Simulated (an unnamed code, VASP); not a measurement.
**Cu3O2: VASP beside the unnamed code**

```
Cu O
1.0
    -1.97455    1.97455    3.87555
     1.97455   -1.97455    3.87555
     1.97455    1.97455   -3.87555
Cu O
3 2
Cartesian
  1.9746 0.0000 1.9378
  0.0000 1.9746 1.9378
  0.0000 0.0000 0.0000
  1.9746 0.0000 0.0000
  0.0000 1.9746 0.0000
```

Alike in both runs: task single point; functional LDA; k mesh 14 × 14 × 14; occupations gaussian, width 0.15 eV; no spin polarisation.

|  | VASP | unnamed code |
| --- | --- | --- |
| version | VASP 6.6.1 | unnamed code |
| potentials or method | VASP PAW LDA potentials, release 64 (Cu, O) | scalar-relativistic, plane waves, PAW |
| plane-wave cutoff (eV) | 520 | 520 |
| valence electrons in the cell | 45 | 69 |

|  | VASP | unnamed code | unnamed code less VASP |
| --- | --- | --- | --- |
| gap on the k mesh at the Fermi level (eV) | none | none | - |
| pressure (GPa) | -15.9 | -16.6 | -0.73 |
| traceless stress, the component that is largest in VASP (GPa) | -15.93 | -16.28 | -0.352 |

The unnamed code warns that its potentials were made for another functional, while VASP's fit it. LDA's correlation is that of Perdew and Zunger in VASP and of Perdew and Wang (1992) in the unnamed code. A gap of «none» marks a metal or a gap that the smearing closes. VASP's potentials hold 45 valence electrons a cell and the unnamed code's 69, so a difference there can come from the potentials and not from the codes.

Run times:

- unnamed code: 38 s of wall time on 4 threads of an Arm Neoverse N1, started by `dft run input.yaml --threads 4 --pin off --max-ram 8192MiB --backend cpu --events-out ev --progress --plain --runs-dir out`.

Each time is that of a single run on a host shared with other jobs, which can slow it. A run may also have computed things that aren't shown. The unnamed code was a development build.
